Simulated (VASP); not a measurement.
Set up this calculation in VASP 6.6.1, as the native input.

| Property | Result |
| --- | --- |
| Task | single point |
| Functional | PBE |
| Potentials or basis | VASP PAW PBE potentials, release 64 (Er_3, Cl), 4f in core |
| Cutoff | 500 eV |
| k mesh | 6 × 6 × 6 |
| Occupations | gaussian, width 0.1 eV |
| Spin | no spin polarisation |
| Dipole correction | no |
| Mended | yes |
| Further INCAR settings | ALGO = Normal; EDIFF = 1e-06; NBANDS = 15 |

The structure of ErCl lies in POSCAR:

```
ErCl
1.0
    0.0000000000      2.7656275464      2.7656275464
    2.7656275464      0.0000000000      2.7656275464
    2.7656275464      2.7656275464      0.0000000000
Er Cl
1 1
Direct
    0.0000000000      0.0000000000      0.0000000000
    0.5000000000      0.5000000000      0.5000000000
```

The cell was built from a structure type or drawn by symmetry, and may not be a known phase.

These files were run (other wordings do the same):

INCAR

```
PREC = Accurate ; ENCUT = 500
EDIFF = 1E-6 ; ISMEAR = 0
SIGMA = 0.1 ; LREAL = F
LASPH = T ; NELM = 200
ALGO = Normal ; ISIF = 2
LWAVE = F ; LCHARG = T
GGA = PE ; LELF = T
LVHAR = T ; NBANDS = 15
GGA_COMPAT = F ; LMAXMIX = 6
```

KPOINTS

```
regular mesh
0
Gamma
  6 6 6
```

Potentials or basis: VASP PAW PBE potentials, release 64 (Er_3, Cl), 4f in core.

Run with:

```bash
$ cat potpaw_PBE.64/Er_3/POTCAR potpaw_PBE.64/Cl/POTCAR > POTCAR
$ mpirun -np 1 vasp_std > vasp.out
```

It gave:

```json
{"Pressure": "0.1 GPa", "Band gap on the k mesh": "zero (bands 8 and 9 overlap by 1.79 eV)"}
```

Caveat: spin-orbit coupling is left out, which moves the levels of the heavy elements; the 4f electrons are frozen in the core, so they carry no moment and show no levels; the run has no spin polarisation.

Run time: 9.9 s on 1 thread of Intel(R) Xeon(R) Platinum 8488C (Sapphire Rapids), with other jobs on the host, peak memory 0.17 GiB.
